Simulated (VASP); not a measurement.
A run of VASP 6.6.1:

File INCAR:

```
PREC = Accurate
ENCUT = 1000
EDIFF = 1E-6
ISMEAR = -1
SIGMA = 0.02
LREAL = F
LASPH = T
NELM = 200
ALGO = Normal
ISIF = 2
LWAVE = F
LCHARG = F
ISPIN = 2
MAGMOM = 1 1
LORBIT = 11
GGA = CA
NBANDS = 17
GGA_COMPAT = F
NELMDL = -8
```

The input KPOINTS:

```
Automatic mesh
0
Gamma
  1 1 1
```

The input POSCAR:

```
O
1.0
    9.0000000000      0.0000000000      0.0000000000
    0.0000000000      9.5000000000      0.0000000000
    0.0000000000      0.0000000000     10.0000000000
O
2
Direct
    0.5000000000      0.5000000000      0.4400106390
    0.5000000000      0.5000000000      0.5599893610
```

Potentials or basis: VASP PAW LDA potentials, release 64 (O_h).

Launch:

```console
$ cat potpaw_LDA.64/O_h/POTCAR > POTCAR
$ mpirun -np 1 vasp_gam > vasp.out
```

Hardware: 1 thread of Intel(R) Xeon(R) Platinum 8259CL CPU @ 2.50GHz (Skylake/Cascade Lake) (shared host).

**Question.** How long does it take, and how much memory?

**Answer.** Wall time 3.5 min on 1 thread of Intel(R) Xeon(R) Platinum 8259CL CPU @ 2.50GHz (Skylake/Cascade Lake), with other jobs on the host, peak memory 1.2 GiB. Counts: scf iterations 25, k points 1.
